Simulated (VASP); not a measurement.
The system is B2Br.

```
CELL_PARAMETERS angstrom
3.53012 0.00000 0.00000
-1.76506 3.05717 0.00000
0.00000 0.00000 3.80449
ATOMIC_POSITIONS crystal
B 0.33330 0.66670 0.50000
B 0.66660 0.33330 0.50000
Br 0.00000 0.00000 0.00000
```

Base run:

- Program: VASP 6.6.1
- Functional: PBE
- Potentials or basis: VASP PAW PBE potentials, release 64 (B, Br)
- Cutoff: 500 eV
- k mesh: 6 × 6 × 5
- Occupations: gaussian, width 0.02 eV
- Spin: no spin polarisation

Its results: band gap on the k mesh zero (an odd number of electrons rules out a gap without spin polarisation); pressure -7.4 GPa.

Q: The run is repeated on the same cell with these changes: functional from PBE to LDA; potentials or basis from VASP PAW PBE potentials, release 64 (B, Br) to VASP PAW LDA potentials, release 64 (B, Br). What comes out?

A: Band gap on the k mesh zero (an odd number of electrons rules out a gap without spin polarisation); pressure -12.7 GPa.

Caveats: an odd number of electrons without spin polarisation forces a metal; a magnetic or distorted state may lie lower; the stress differs along the axes, from -19 to 16 GPa (at least some runs); the stress differs along the axes, from -24 to 10 GPa (at least some runs).

Wall times with 3 atoms in the input: LDA single point, 20 s; PBE single point, 22 s. They ran on one MPI rank of Intel Xeon 6975P-C (Granite Rapids). Launch command: `mpirun -np 1 vasp_std > vasp.out`. This isn't a like-for-like benchmark. The hosts were shared, so the times are rough.
